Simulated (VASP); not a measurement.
Set up this calculation in VASP 6.6.1, as the native input.

| Item | Value |
| --- | --- |
| Task | single point |
| Functional | PBEsol |
| Potentials or basis | VASP PAW PBE potentials, release 64 (P) |
| Cutoff | 520 eV |
| k mesh | 18 × 18 × 18 |
| Occupations | gaussian, width 0.1 eV |
| Spin | no spin polarisation |
| Dipole correction | no |
| Further INCAR settings | ALGO = Normal; EDIFF = 1e-06; NBANDS = 12 |

The structure of P lies in POSCAR:

```
P
1.0
   -1.7040984028      2.4666981973      1.7758746188
    1.7040984028     -2.4666981973      1.7758746188
    1.7040984028      2.4666981973     -1.7758746188
P
2
Direct
    0.7865942134      0.0365942134      0.7500000000
    0.2134057866      0.9634057866      0.2500000000
```

These files were run (other wordings do the same):

INCAR

```
SYSTEM = P
ALGO = Normal
EDIFF = 1E-6
ENCUT = 520
GGA = PS
ISIF = 2
ISMEAR = 0
LASPH = .True.
LCHARG = .True.
LELF = .True.
LREAL = .False.
LVHAR = .True.
LWAVE = .False.
NBANDS = 12
NELM = 100
PREC = Accurate
SIGMA = 0.1
```

KPOINTS

```
k-points
0
Gamma
  18 18 18
  0 0 0
```

Potentials or basis: VASP PAW PBE potentials, release 64 (P).

Command:

```console
$ cat potpaw_PBE.64/P/POTCAR > POTCAR
$ mpirun -np 1 vasp_std > vasp.out
```

It gave:

| Quantity | Value |
| --- | --- |
| Pressure | 0.1 GPa |
| Largest force | 0.029 eV/Å |
| Band gap on the k mesh | zero (bands 5 and 6 overlap by 1.55 eV) |

Caveat: the PAW data sets were made with another functional, which shifts forces and pressure a little.

Run time: 3.2 min on 1 thread of Intel(R) Xeon(R) Platinum 8488C (Sapphire Rapids), with other jobs on the host, peak memory 0.34 GiB.
